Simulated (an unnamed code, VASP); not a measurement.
# BH3: VASP beside the unnamed code

```
B H
1.0
    15.00000    0.00000    0.00000
     0.00000   15.50000    0.00000
     0.00000    0.00000   16.00000
B H
1 3
Direct
  0.50000 0.50000 0.50000
  0.58015 0.49947 0.49857
  0.46043 0.56743 0.50240
  0.45942 0.43310 0.49904
```

Alike in both runs: functional PBEsol; k mesh 1 × 1 × 1; occupations gaussian, width 0.005 eV; no spin polarisation.

The unnamed code relaxed the structure, and its values are those at the end. VASP's run is a single point on that final structure, the one shown.

```csv
,VASP,unnamed code
version,VASP 6.6.1,unnamed code
potentials or method,"VASP PAW PBE potentials, release 64 (B, H)","scalar-relativistic, plane waves, PAW"
plane-wave cutoff (eV),420,420
valence electrons in the cell,6,6
```

The unnamed code gave:

| Quantity | Value |
| --- | --- |
| gap on the k mesh at the Fermi level (eV) | 5.25 |
| rms of the force components (eV/Å) | 0.002 |

Q: Estimate VASP's values.

A: gap on the k mesh at the Fermi level (eV): 5.25; rms of the force components (eV/Å): 0.015.

VASP's potentials were made for PBE, not for PBEsol. With one functional, cell and mesh, what is left measures potentials, basis and numerics.
